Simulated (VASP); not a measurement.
**GaP: vibrations by perturbation theory with PBE**

Crystal: GaP.

```
Ga P
1.0
     0.00000    2.75256    2.75256
     2.75256    0.00000    2.75256
     2.75256    2.75256    0.00000
Ga P
1 1
Direct
  0.00000 0.00000 0.00000
  0.75000 0.75000 0.75000
```

```yaml
Program: VASP 6.6.1
Task: vibrations by perturbation theory
Functional: PBE
Potentials_or_basis: VASP PAW PBE potentials, release 64 (Ga_d, P)
Cutoff: 500 eV
k_mesh: 8 × 8 × 8
Occupations: gaussian, width 0.01 eV
Spin: no spin polarisation
Dipole_correction: no
Further_INCAR_settings: ALGO = Normal; EDIFF = 1e-08; IBRION = 8; NSW = 1
```

The electronic dielectric tensor (diagonal) is 11.60, the born charges (mean of the diagonal) is Ga +2.28; P -2.28 e and the highest phonon frequency at Γ, LO-TO splitting left out is 344 cm⁻¹.

Phonon frequencies in cm⁻¹ (negative: imaginary):
| q point | frequencies |
| --- | --- |
| (0.000, 0.000, 0.000) | 0 0 0 344 344 344 |

Electronic dielectric tensor:
```
11.60  0.00  0.00
 0.00 11.60  0.00
 0.00  0.00 11.60
```

Born effective charge tensors (e):
atom 1, Ga
```
2.28 0.00 0.00
0.00 2.28 0.00
0.00 0.00 2.28
```
atom 2, P
```
-2.28  0.00  0.00
 0.00 -2.28  0.00
 0.00  0.00 -2.28
```

Run time: 5.6 min on 1 thread of Intel Xeon 8259CL (shared host), peak memory 0.27 GiB.
